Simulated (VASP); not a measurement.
Input of a VASP 6.6.1 run:

The input INCAR:

```
SYSTEM = WC
ALGO = Normal ; EDIFF = 1E-8
ENCUT = 600 ; GGA = PS
GGA_COMPAT = .FALSE. ; IBRION = 8
ISIF = 2 ; ISMEAR = -1
LASPH = .TRUE. ; LCHARG = .TRUE.
LREAL = .FALSE. ; LWAVE = .FALSE.
NELM = 120 ; NSW = 1
PREC = Accurate ; SIGMA = 0.15
```

File KPOINTS:

```
k-points
0
G
  18 18 14
  0 0 0
```

Contents of POSCAR:

```
WC
1.0
    2.9203333213      0.0000000000      0.0000000000
   -1.4601666607      2.5290828438      0.0000000000
    0.0000000000      0.0000000000      2.8418649925
W C
1 1
Direct
    0.0000000000      0.0000000000      0.0000000000
    0.6666666667      0.3333333333      0.5000000000
```

Potentials or basis: VASP PAW PBE potentials, release 64 (W_sv, C).

Run with:

```bash
$ cat potpaw_PBE.64/W_sv/POTCAR potpaw_PBE.64/C/POTCAR > POTCAR
$ mpirun -np 1 vasp_std > vasp.out
```

(1) What does it give for the highest phonon frequency at Γ?

Results:

(1) 605 cm⁻¹.

Caveat: the cell stands under pressure or tension, which shifts response properties.

The PBEsol phonon run behind this needed 27 min on one MPI rank of virtual AMD Turin. The host was shared with other jobs, which can slow a run.
